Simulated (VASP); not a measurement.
# C11O in VASP: notebook, part 2 of 2

VASP 6.6.1. Earlier steps stand in the parts before.

## Step 3: Single point, PBE+D3(BJ)

INCAR reads:

```
SYSTEM = C11O
ALGO = Normal
DIPOL = 0.5 0.5 0.313
EDIFF = 1E-6
ENCUT = 520
GGA = PE
IDIPOL = 3
ISIF = 2
ISMEAR = 0
IVDW = 12
LASPH = .True.
LCHARG = .False.
LDIPOL = .True.
LREAL = .False.
LWAVE = .False.
NBANDS = 37
NELM = 60
PREC = Accurate
SIGMA = 0.05
```

KPOINTS reads:

```
k-points
0
Gamma
  8 7 1
  0 0 0
```

POSCAR reads:

```
C11O
1.0
    3.6473242347      0.0000000000      0.0000000000
   -1.6658829406      3.9310150970      0.0000000000
    0.0000000000      0.0000000000     23.5809581735
C O
11 1
Direct
    0.5001799340      0.3333933113      0.1696283913
    0.4998200660      0.6666066887      0.1696283913
    0.5001799340      0.8333933113      0.2218942371
    0.4998200660      0.1666066887      0.2218942371
    0.5000212339      0.3353169667      0.2741412245
    0.4999787661      0.6646830333      0.2741412245
    0.5001286265      0.8366480408      0.3266192407
    0.4998713735      0.1633519592      0.3266192407
    0.4997623712      0.3544335279      0.3744953071
    0.5002376288      0.6455664721      0.3744953071
    1.2497623712      0.3544335279      0.5377626337
    1.2497623712      0.3544335279      0.4889944712
```

Potentials or basis: VASP PAW PBE potentials, release 64 (C, O).

Launch:

```bash
cat potpaw_PBE.64/C/POTCAR potpaw_PBE.64/O/POTCAR > POTCAR
mpirun -np 1 vasp_std > vasp.out
```

OUTCAR:

```text
SYSTEM = C11O
   EDIFF = 1E-6
   ENCUT = 520
   GGA = PE
   ISIF = 2
   ISMEAR = 0
   IVDW = 12
   LASPH = .True.
   LREAL = .False.
   NELM = 60
   PREC = Accurate
 IVDW          = 12

 ion  position               nearest neighbor table
   1  0.500  0.333  0.170-   4 1.42   2 1.42
   2  0.500  0.667  0.170-   3 1.42   1 1.42
   3  0.500  0.833  0.222-   2 1.42   4 1.42   6 1.43
   4  0.500  0.167  0.222-   1 1.42   3 1.42   5 1.43
   5  0.500  0.335  0.274-   6 1.41   4 1.43   8 1.44
   6  0.500  0.665  0.274-   5 1.41   3 1.43   7 1.44
   7  0.500  0.837  0.327-  10 1.39   8 1.40   6 1.44
   8  0.500  0.163  0.327-   9 1.39   7 1.40   5 1.44
   9  0.500  0.354  0.374-  10 1.24   8 1.39
  10  0.500  0.646  0.374-   9 1.24   7 1.39
  11  0.250  0.354  0.538-  12 1.15
  12  0.250  0.354  0.489-  11 1.15

  LATTYP: Found a simple monoclinic cell.
 ALAT       =     3.6473242347
 B/A-ratio  =     6.4652760918
 C/A-ratio  =     1.1705653965
 COS(beta)  =    -0.3901884655

  Lattice vectors:

 A1 = (   3.6473242347,   0.0000000000,   0.0000000000)
 A2 = (   0.0000000000,   0.0000000000, -23.5809581735)
 A3 = (  -1.6658829406,   3.9310150970,   0.0000000000)

Analysis of symmetry for initial positions (statically):
=====================================================================
 Subroutine PRICEL returns:
 Original cell was already a primitive cell.

 Routine SETGRP: Setting up the symmetry group for a
 simple monoclinic supercell.

 Subroutine GETGRP returns: Found  1 space group operations
 (whereof  1 operations were pure point group operations)
 out of a pool of  4 trial point group operations.

The static configuration has the point symmetry C_1 .

Analysis of symmetry for dynamics (positions and initial velocities):
=====================================================================
 Subroutine PRICEL returns:
 Original cell was already a primitive cell.

 Routine SETGRP: Setting up the symmetry group for a
 simple monoclinic supercell.

 Subroutine GETGRP returns: Found  1 space group operations
 (whereof  1 operations were pure point group operations)
 out of a pool of  4 trial point group operations.

The dynamic configuration has the point symmetry C_1 .

 Subroutine INISYM returns: Found  1 space group operations
 (whereof  1 operations are pure point group operations),
 and found     1 'primitive' translations

----------------------------------------------------------------------------------------

                                     Primitive cell

  volume of cell :     338.0964

  direct lattice vectors                    reciprocal lattice vectors
     3.647324235  0.000000000  0.000000000     0.274173596  0.116189102  0.000000000
    -1.665882941  3.931015097  0.000000000     0.000000000  0.254387219  0.000000000
     0.000000000  0.000000000 23.580958174     0.000000000  0.000000000  0.042407098

  length of vectors
     3.647324235  4.269431539 23.580958174     0.297776876  0.254387219  0.042407098

  position of ions in fractional coordinates (direct lattice)
     0.500179934  0.333393311  0.169628391
     0.499820066  0.666606689  0.169628391
     0.500179934  0.833393311  0.221894237
     0.499820066  0.166606689  0.221894237
     0.500021234  0.335316967  0.274141224
[... 84 lines left out ...]
 SYSTEM =  C11O
   PREC   = accura    normal or accurate (medium, high low for compatibility)
   ISTART =      0    job   : 0-new  1-cont  2-samecut
   ICHARG =      2    charge: 1-file 2-atom 10-const
   ISPIN  =      1    spin polarized calculation?
   LNONCOLLINEAR =      F non collinear calculations
   LSORBIT =      F    spin-orbit coupling
   LASPH  =      T    aspherical Exc in radial PAW
   ENCUT  =  520.0 eV  38.22 Ry    6.18 a.u.   6.78  7.94 43.84*2*pi/ulx,y,z
   NELM   =     60;   NELMIN=  2; NELMDL= -5     # of ELM steps
   EDIFF  = 0.1E-05   stopping-criterion for ELM
   LREAL  =      F    real-space projection
   EDIFFG = 0.1E-04   stopping-criterion for IOM
   NSW    =      0    number of steps for IOM
   IBRION =     -1    ionic relax: 0-MD 1-quasi-New 2-CG
   NFREE  =      0    steps in history (QN), initial steepest desc. (CG)
   ISIF   =      2    stress and relaxation
   ISYM   =      2    0-nonsym 1-usesym 2-fastsym
   POTIM  = 0.5000    time-step for ionic-motion
   TEBEG  =    0.0;   TEEND  =   0.0 temperature during run
   PSTRESS=    0.0 pullay stress
   NELECT =      50.0000    total number of electrons
   NUPDOWN=      -1.0000    fix difference up-down
   EMIN   =  10.00;   EMAX   =-10.00  energy-range for DOS
   EFERMI =   0.00;   METHOD = LEGACY
   ISMEAR =     0;   SIGMA  =   0.05  broadening in eV -4-tet -1-fermi 0-gaus
   EFERMI_NEDOS =   21; number of points for ismear=-14 and -15
   IALGO  =     38    algorithm
   IMIX   =      4    mixing-type and parameters
     AMIX     =   0.40;   BMIX     =  1.00
     AMIX_MAG =   1.60;   BMIX_MAG =  1.00
  volume/ion in A,a.u.               =      28.17       190.13
  Fermi-wavevector in a.u.,A,eV,Ry     =   0.865734  1.636001 10.197512  0.749496
  Thomas-Fermi vector in A             =   1.984021
   LORBIT       =      0    0 simple, 1 ext, 2 COOP (PROOUT), +10 PAW based schemes
   GGA     = PE    functional components
   LHFCALC =     F    Hartree Fock is set to
   AEXX    =    0.0000 exact exchange contribution
   IVDW    =    12    specifies the selected vdW correction
   LEPSILON=     F    determine dielectric tensor
   LRPA    =     F    only Hartree local field effects (RPA)
 non-spin polarized calculation
 Gauss-broadening in eV      SIGMA  =   0.05
  energy-cutoff  :      520.00
  volume of cell :      338.10
 maximum number of plane-waves:      9142
   NGX = 13   NGY = 15   NGZ = 87

 dipolmoment           0.000000      0.000000      0.011079 electrons x Angstroem

 number of electron      50.0000001 magnetization

 dipolmoment           0.000000      0.000000     -0.061635 electrons x Angstroem

 Free energy of the ion-electron system (eV)
  ---------------------------------------------------
  ext. energy  EPLUGINS =         0.00000000
  ---------------------------------------------------
  free energy    TOTEN  =       -97.17982351 eV

  energy without entropy =      -97.17655959  energy(sigma->0) =      -97.17819155

 E-fermi :  -2.8810     XC(G=0):  -4.3055

 val. band max:       -2.8838673211   @ k =  -0.1250   0.4286   0.0000
 cond. band min:      -2.8203664676   @ k =  -0.2500   0.4286   0.0000
 fundamental gap:      0.0635008535
 Fermi energy:        -2.8809737003

 k-point     1 :       0.0000    0.0000    0.0000
  band No.  band energies     occupation
      1     -26.8735      2.00000
      2     -21.5892      2.00000
      3     -19.7438      2.00000
      4     -17.0370      2.00000
      5     -16.1695      2.00000
      6     -15.5686      2.00000
[... 949 lines left out ...]
     36       5.2340      0.00000
     37       5.3909      0.00000

 [... further k-points ...]

------------------------ aborting loop because EDIFF is reached ----------------------------------------

 vacuum level on the upper side and lower side of the slab       (xc-potential included)        -0.387         0.373

 Edisp (eV)   -1.29983

 E8    (eV) :    -0.3797

  FORCE on cell =-STRESS in cart. coord.  units (eV):
  Direction    XX          YY          ZZ          XY          YZ          ZX
  --------------------------------------------------------------------------------------
  -------------------------------------------------------------------------------------
  Total       0.09885    -1.50473    -2.40629     0.66233    -0.20084    -0.28122
  in kB       0.46845    -7.13063   -11.40297     3.13864    -0.95175    -1.33265
  external pressure =       -6.02 kB  Pullay stress =        0.00 kB

 VOLUME and BASIS-vectors are now :
 -----------------------------------------------------------------------------
  energy-cutoff  :      520.00
  volume of cell :      338.10
      direct lattice vectors                 reciprocal lattice vectors
     3.647324235  0.000000000  0.000000000     0.274173596  0.116189102  0.000000000
    -1.665882941  3.931015097  0.000000000     0.000000000  0.254387219  0.000000000
     0.000000000  0.000000000 23.580958174     0.000000000  0.000000000  0.042407098

 POSITION                                       TOTAL-FORCE (eV/Angst)
 -----------------------------------------------------------------------------------
      1.26892      1.31057      4.00000        -2.624104      6.142520      1.135098
      0.71252      2.62044      4.00000         2.626013     -6.141407      1.134456
      0.43598      3.27608      5.23248        -0.161911      0.376636     -1.176236
      1.54546      0.65493      5.23248         0.157945     -0.382551     -1.175980
      1.26514      1.31814      6.46451        -0.001037     -0.003195     -0.004994
      0.71630      2.61288      6.46451        -0.013236      0.010291     -0.009101
      0.43037      3.28888      7.70199         0.021518     -0.011559     -0.010357
      1.55107      0.64214      7.70199         0.008862     -0.008190      0.015300
      1.23235      1.39328      8.83096         0.097791     -0.029586     -0.179979
      0.74909      2.53773      8.83096         0.000738      0.133532     -0.079324
      0.32052      1.39328     12.68096         0.014715      0.009028     -0.663091
      0.32052      1.39328     11.53096        -0.127294     -0.095519      1.014208
 -----------------------------------------------------------------------------------
    total drift:                               -0.000285     -0.000232     -0.000138

  FREE ENERGIE OF THE ION-ELECTRON SYSTEM (eV)
  ---------------------------------------------------
  free  energy   TOTEN  =       -98.4796489155 eV

  energy  without entropy=      -98.4763849922  energy(sigma->0) =      -98.47801695

 vacuum level on the upper side and lower side of the slab         2.876         3.654
```

Wall time 6.4 min (1 thread of Intel Xeon 6975P-C (Granite Rapids), shared host); peak memory 0.56 GiB.

Results:

* Free energy: -98.4796 eV
* Largest force: 6.775 eV/Å
* Band gap on the k mesh: zero (bands 25 and 26 overlap by 0.74 eV)
* Dispersion energy per atom: -0.108 eV

Forces on the atoms (eV/Å):
```
C   -2.624  6.143  1.135
C    2.626 -6.141  1.134
C   -0.162  0.377 -1.176
C    0.158 -0.383 -1.176
C   -0.001 -0.003 -0.005
C   -0.013  0.010 -0.009
C    0.022 -0.012 -0.010
C    0.009 -0.008  0.015
C    0.098 -0.030 -0.180
C    0.001  0.134 -0.079
C    0.015  0.009 -0.663
O   -0.127 -0.096  1.014
```

## Step 4: Single point, PBE+D3(BJ)

INCAR reads:

```
ALGO = Normal
DIPOL = 0.5 0.5 0.313
EDIFF = 1E-6
ENCUT = 520
GGA = PE
IDIPOL = 3
ISIF = 2
ISMEAR = 0
IVDW = 12
LASPH = True
LCHARG = False
LDIPOL = True
LREAL = False
LWAVE = False
NBANDS = 37
NELM = 80
PREC = Accurate
SIGMA = 0.05
```

KPOINTS reads:

```
k-points
0
Gamma
  8 7 1
```

Changes to POSCAR since step 3:

```diff
@@ -18,3 +18,3 @@
     0.5002376288      0.6455664721      0.3744953071
-    1.2497623712      0.3544335279      0.5377626337
-    1.2497623712      0.3544335279      0.4889944712
+    0.9997623712      1.1044335279      0.5377626337
+    0.9997623712      1.1044335279      0.4889944712
```

Potentials or basis: VASP PAW PBE potentials, release 64 (C, O).

Launch:

```bash
cat potpaw_PBE.64/C/POTCAR potpaw_PBE.64/O/POTCAR > POTCAR
mpirun -np 1 vasp_std > vasp.out
```

OUTCAR:

```text
EDIFF = 1E-6
   ENCUT = 520
   GGA = PE
   ISIF = 2
   ISMEAR = 0
   IVDW = 12
   LASPH = True
   LREAL = False
   NELM = 80
   PREC = Accurate
 IVDW          = 12

 ion  position               nearest neighbor table
   1  0.500  0.333  0.170-   4 1.42   2 1.42
   2  0.500  0.667  0.170-   3 1.42   1 1.42
   3  0.500  0.833  0.222-   2 1.42   4 1.42   6 1.43
   4  0.500  0.167  0.222-   1 1.42   3 1.42   5 1.43
   5  0.500  0.335  0.274-   6 1.41   4 1.43   8 1.44
   6  0.500  0.665  0.274-   5 1.41   3 1.43   7 1.44
   7  0.500  0.837  0.327-  10 1.39   8 1.40   6 1.44
   8  0.500  0.163  0.327-   9 1.39   7 1.40   5 1.44
   9  0.500  0.354  0.374-  10 1.24   8 1.39
  10  0.500  0.646  0.374-   9 1.24   7 1.39
  11  1.000  0.104  0.538-  12 1.15
  12  1.000  0.104  0.489-  11 1.15

  LATTYP: Found a simple monoclinic cell.
 ALAT       =     3.6473242347
 B/A-ratio  =     6.4652760918
 C/A-ratio  =     1.1705653965
 COS(beta)  =    -0.3901884655

  Lattice vectors:

 A1 = (   3.6473242347,   0.0000000000,   0.0000000000)
 A2 = (   0.0000000000,   0.0000000000, -23.5809581735)
 A3 = (  -1.6658829406,   3.9310150970,   0.0000000000)

Analysis of symmetry for initial positions (statically):
=====================================================================
 Subroutine PRICEL returns:
 Original cell was already a primitive cell.

 Routine SETGRP: Setting up the symmetry group for a
 simple monoclinic supercell.

 Subroutine GETGRP returns: Found  1 space group operations
 (whereof  1 operations were pure point group operations)
 out of a pool of  4 trial point group operations.

The static configuration has the point symmetry C_1 .

Analysis of symmetry for dynamics (positions and initial velocities):
=====================================================================
 Subroutine PRICEL returns:
 Original cell was already a primitive cell.
[... 167 lines left out ...]

 number of electron      50.0000001 magnetization

 dipolmoment           0.000000      0.000000     -0.057940 electrons x Angstroem

 Free energy of the ion-electron system (eV)
  ---------------------------------------------------
  ext. energy  EPLUGINS =         0.00000000
  ---------------------------------------------------
  free energy    TOTEN  =       -97.27890516 eV

  energy without entropy =      -97.27569854  energy(sigma->0) =      -97.27730185

 E-fermi :  -2.9002     XC(G=0):  -4.3122

 val. band max:       -2.9133265521   @ k =   0.3750   0.4286   0.0000
 cond. band min:      -2.8985876394   @ k =  -0.1250   0.4286   0.0000
 fundamental gap:      0.0147389127
 Fermi energy:        -2.9001930388

 k-point     1 :       0.0000    0.0000    0.0000
  band No.  band energies     occupation
      1     -26.8487      2.00000
      2     -21.6209      2.00000
      3     -19.7736      2.00000
      4     -17.0658      2.00000
      5     -16.2017      2.00000
      6     -15.6001      2.00000
[... 949 lines left out ...]
     36       5.2099      0.00000
     37       5.3988      0.00000

 [... further k-points ...]

------------------------ aborting loop because EDIFF is reached ----------------------------------------

 vacuum level on the upper side and lower side of the slab       (xc-potential included)        -0.364         0.351

 Edisp (eV)   -1.30003

 E8    (eV) :    -0.3797

  FORCE on cell =-STRESS in cart. coord.  units (eV):
  Direction    XX          YY          ZZ          XY          YZ          ZX
  --------------------------------------------------------------------------------------
  -------------------------------------------------------------------------------------
  Total       0.08978    -1.45215    -3.41508     0.65365    -0.05559    -0.05538
  in kB       0.42543    -6.88147   -16.18346     3.09752    -0.26345    -0.26246
  external pressure =       -7.55 kB  Pullay stress =        0.00 kB

 VOLUME and BASIS-vectors are now :
 -----------------------------------------------------------------------------
  energy-cutoff  :      520.00
  volume of cell :      338.10
      direct lattice vectors                 reciprocal lattice vectors
     3.647324235  0.000000000  0.000000000     0.274173596  0.116189102  0.000000000
    -1.665882941  3.931015097  0.000000000     0.000000000  0.254387219  0.000000000
     0.000000000  0.000000000 23.580958174     0.000000000  0.000000000  0.042407098

 POSITION                                       TOTAL-FORCE (eV/Angst)
 -----------------------------------------------------------------------------------
      1.26892      1.31057      4.00000        -2.624577      6.137511      1.134889
      0.71252      2.62044      4.00000         2.624898     -6.137072      1.134485
      0.43598      3.27608      5.23248        -0.163438      0.380182     -1.174711
      1.54546      0.65493      5.23248         0.162935     -0.382102     -1.174776
      1.26514      1.31814      6.46451         0.004472     -0.004021      0.002574
      0.71630      2.61288      6.46451        -0.007534      0.008122      0.000849
      0.43037      3.28888      7.70199         0.003896      0.018546      0.013074
      1.55107      0.64214      7.70199         0.004420     -0.026955      0.024782
      1.23235      1.39328      8.83096         0.045391     -0.017602     -0.015802
      0.74909      2.53773      8.83096        -0.029087      0.046882      0.023744
      3.47248      0.41053     12.68096         0.002445      0.001994     -0.712862
      3.47248      0.41053     11.53096        -0.023821     -0.025487      0.743754
 -----------------------------------------------------------------------------------
    total drift:                               -0.000283     -0.000224     -0.000220

  FREE ENERGIE OF THE ION-ELECTRON SYSTEM (eV)
  ---------------------------------------------------
  free  energy   TOTEN  =       -98.5789401318 eV

  energy  without entropy=      -98.5757335092  energy(sigma->0) =      -98.57733682

 vacuum level on the upper side and lower side of the slab         2.902         3.633
```

It took 5.8 min on 1 thread of Intel Xeon 6975P-C (Granite Rapids), shared host; peak memory 0.56 GiB.

Results:

| Quantity | Value |
| --- | --- |
| Free energy | -98.5789 eV |
| Largest force | 6.771 eV/Å |
| Band gap on the k mesh | zero (bands 25 and 26 overlap by 0.73 eV) |
| Dispersion energy per atom | -0.108 eV |

Forces in eV/Å, atoms in the order of the input:
```
C   -2.625  6.138  1.135
C    2.625 -6.137  1.134
C   -0.163  0.380 -1.175
C    0.163 -0.382 -1.175
C    0.004 -0.004  0.003
C   -0.008  0.008  0.001
C    0.004  0.019  0.013
C    0.004 -0.027  0.025
C    0.045 -0.018 -0.016
C   -0.029  0.047  0.024
C    0.002  0.002 -0.713
O   -0.024 -0.025  0.744
```

Levels at points of the mesh, in eV from the Fermi level:
| k point | band 21 | band 22 | band 23 | band 24 | band 25 | band 26 | band 27 | band 28 | band 29 | band 30 |
| --- | --- | --- | --- | --- | --- | --- | --- | --- | --- | --- |
| (0.00, 0.00, 0.00) | -2.01 | -1.46 | -1.38 | -1.33 | 0.62 | 0.68 | 1.26 | 1.75 | 2.22 | 3.36 |
| (0.50, 0.00, 0.00) | -2.73 | -1.76 | -1.07 | -0.76 | 0.08 | 1.12 | 1.29 | 1.93 | 2.08 | 2.46 |

## Step 5: Single point, PBE+D3(BJ)

INCAR reads:

```
SYSTEM = C11O
  PREC = Accurate
  ENCUT = 520
  EDIFF = 1E-6
  ISMEAR = 0
  SIGMA = 0.05
  LREAL = .FALSE.
  LASPH = .TRUE.
  NELM = 60
  ALGO = Normal
  ISIF = 2
  LWAVE = .FALSE.
  LCHARG = .TRUE.
  LDIPOL = .TRUE.
  IDIPOL = 3
  DIPOL = 0.5 0.5 0.313
  GGA = PE
  IVDW = 12
  LELF = .TRUE.
  LVHAR = .TRUE.
  LVACPOTAV = .TRUE.
  NBANDS = 37
```

KPOINTS reads:

```
Automatic mesh
0
G
  8 7 1
  0 0 0
```

Changes to POSCAR since step 4:

```diff
@@ -18,3 +18,3 @@
     0.5002376288      0.6455664721      0.3744953071
-    0.9997623712      1.1044335279      0.5377626337
-    0.9997623712      1.1044335279      0.4889944712
+    1.2497623712      0.8544335279      0.5377626337
+    1.2497623712      0.8544335279      0.4889944712
```

Launch:

```bash
cat potpaw_PBE.64/C/POTCAR potpaw_PBE.64/O/POTCAR > POTCAR
mpirun -np 1 vasp_std > vasp.out
```

Wall time 6.4 min (1 thread of Intel Xeon 6975P-C (Granite Rapids), shared host); peak memory 0.54 GiB.

It converged, with:

```yaml
Free_energy: -98.5748 eV
Largest_force: 6.775 eV/Å
Band_gap_on_the_k_mesh: zero (bands 25 and 26 overlap by 0.72 eV)
Dispersion_energy_per_atom: -0.108 eV
```

Forces in eV/Å, atoms in the order of the input:
```
C   -2.626  6.141  1.135
C    2.626 -6.141  1.135
C   -0.163  0.385 -1.175
C    0.161 -0.383 -1.175
C    0.008 -0.012  0.001
C   -0.007  0.002  0.004
C   -0.018  0.037  0.033
C    0.012 -0.016  0.009
C    0.014 -0.021  0.037
C    0.024 -0.007 -0.050
C    0.004 -0.001 -0.707
O   -0.035  0.015  0.752
```

Levels at points of the mesh, in eV from the Fermi level:
```tsv
k point	band 23	band 24	band 25	band 26	band 27	band 28
(0.00, 0.00, 0.00)	-1.38	-1.34	0.62	0.67	1.26	1.74
(0.50, 0.00, 0.00)	-1.08	-0.76	0.07	1.11	1.29	1.93
```

## Step 6: Summary

```csv
cell,gap on the mesh (eV),largest force (eV/Å)
"as given, atomic positions A",none,6.78
"as given, atomic positions B",none,6.78
"as given, atomic positions C",none,6.77
"as given, atomic positions D",none,6.77
```

Alike in all rows: task single point; level PBE+D3(BJ); potentials or basis VASP PAW PBE potentials, release 64 (C, O); no spin polarisation; k mesh 8 × 7 × 1; cutoff (eV) 520; smearing gaussian 0.05 eV.

Absolute energies hang on the potentials; compare differences alone.

The gap in the log of VASP goes by the Fermi energy; the results here count the filled bands.